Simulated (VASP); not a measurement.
Input of a VASP 6.6.1 run:

INCAR

```
PREC = Accurate ; ENCUT = 500
EDIFF = 1E-6 ; ISMEAR = 0
SIGMA = 0.1 ; LREAL = F
LASPH = T ; NELM = 120
ALGO = Normal ; ISIF = 2
LWAVE = F ; LCHARG = T
GGA = PS ; LELF = T
LVHAR = T ; NBANDS = 22
GGA_COMPAT = F
```

File KPOINTS:

```
regular mesh
0
Gamma
  12 12 8
```

Contents of POSCAR:

```
Hg2S
1.0
    3.8735898313      0.0000000000      0.0000000000
   -1.9367949156      3.3546271978      0.0000000000
    0.0000000000      0.0000000000      5.8464923340
Hg S
2 1
Direct
    0.6666666700      0.3333333300      0.6146778962
    0.3333333300      0.6666666700      0.9091617719
    0.3333333300      0.6666666700      0.3533173318
```

Potentials or basis: VASP PAW PBE potentials, release 64 (Hg, S).

Command:

```bash
$ cat potpaw_PBE.64/Hg/POTCAR potpaw_PBE.64/S/POTCAR > POTCAR
$ mpirun -np 1 vasp_std > vasp.out
```

(1) Estimate the band gap on the k mesh.

(2) Predict the largest force.

Results:

(1) zero (bands 15 and 16 overlap by 0.06 eV).

(2) 1.329 eV/Å.

Caveat: the cell differs from its parent crystal (Cd replaced by Hg, lengths x 0.963, strained); semilocal functionals underestimate gaps, and a narrow one can read as zero; the PAW data sets were made with another functional, which shifts forces and pressure a little; spin-orbit coupling is left out, which moves the levels of the heavy elements.

Run time: the PBEsol single point behind this (3 atoms in its input) took 2.4 min on one MPI rank of Intel Xeon (Emerald Rapids). The host was shared, so the time is rough.
